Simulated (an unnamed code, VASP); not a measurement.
## NbRe3Pd: VASP beside the unnamed code

The input INCAR:

```
SYSTEM = NbRe3Pd
PREC = Accurate
ENCUT = 600
EDIFF = 1E-6
ISMEAR = 0
SIGMA = 0.1
LREAL = .FALSE.
LASPH = .TRUE.
NELM = 80
ALGO = Fast
ISIF = 3
LWAVE = .FALSE.
LCHARG = .FALSE.
GGA = PE
IBRION = 2
NSW = 90
EDIFFG = -0.04
```

KPOINTS

```
regular mesh
0
G
  4 4 4
  0 0 0
```

Contents of POSCAR:

```
NbRe3Pd
1.0
    4.1089328624      0.0000000000      0.0000000000
    0.0000000000      4.1089328624      0.0000000000
    0.0000000000      0.0000000000      4.1089328624
Nb Re Pd
1 3 1
Direct
    0.0000000000      0.0000000000      0.0000000000
    0.0000000000      0.5000000000      0.5000000000
    0.5000000000      0.0000000000      0.5000000000
    0.5000000000      0.5000000000      0.0000000000
    0.5000000000      0.5000000000      0.5000000000
```

Input for the unnamed code:

```yaml
crystal:
  lattice:
    - [4.1089328624, 0.0, 0.0]
    - [0.0, 4.1089328624, 0.0]
    - [0.0, 0.0, 4.1089328624]
  atoms:
    - { symbol: Nb, position: [0.0, 0.0, 0.0] }
    - { symbol: Re, position: [0.0, 0.5, 0.5] }
    - { symbol: Re, position: [0.5, 0.0, 0.5] }
    - { symbol: Re, position: [0.5, 0.5, 0.0] }
    - { symbol: Pd, position: [0.5, 0.5, 0.5] }
basis:
  ecutwfc: 420
kpoints:
  mp_grid: { grid: [4, 4, 4] }
hamiltonian:
  xc: pbe
scf:
  occupations: { method: gaussian, width: 0.1 }
  lower_state_search: "off"
output:
  forces: true
  stress: true
  eigenvalues: true
relax:
  adjacent_minimum: "off"
  f_tol: 0.04
  max_steps: 70
  cell: { stress_tol: 0.4 }
```

Alike in both runs: task relaxation of cell and atoms; functional PBE; k mesh 4 × 4 × 4; occupations gaussian, width 0.1 eV; no spin polarisation.

|  | VASP | unnamed code |
| --- | --- | --- |
| version | VASP 6.6.1 | unnamed code |
| potentials or method | VASP PAW PBE potentials, release 64 (Nb_sv, Re, Pd), cutoff 600 eV | scalar-relativistic, plane waves, PAW |
| valence electrons in the cell | 44 | 76 |

VASP gave:

```
gap on the k mesh at the Fermi level, each at its own relaxed structure (eV) : none
relaxed volume (Å³/atom)                                                     : 19.65
relaxed length of the cell vector where the two differ most in proportion (Å)              : 4.615
```

Q: What did the unnamed code give for the same quantities?

A: gap on the k mesh at the Fermi level, each at its own relaxed structure (eV): none; relaxed volume (Å³/atom): 19.77; relaxed length of the cell vector where the two differ most in proportion (Å): 4.624.

A gap of «none» marks a metal or a gap that the smearing closes. VASP's potentials hold 44 valence electrons a cell and the unnamed code's 76, so a difference there can come from the potentials and not from the codes.

The k mesh is coarse, so the values compare programs but aren't converged. Spin-orbit coupling is off throughout. Noted on VASP's run: the volume moved by over 15 %.

How long it took:

- unnamed code: 21 s of wall time on 1 thread of an Arm Neoverse V2, started by `dft run input.yaml --threads 1 --pin off --max-ram 2560MiB --backend cpu --events-out ev --progress --plain --runs-dir out`.

Each time is that of a single run on a shared host, so it is rough. The unnamed code's time covers its whole relaxation, of 8 steps. The unnamed code was a development build.
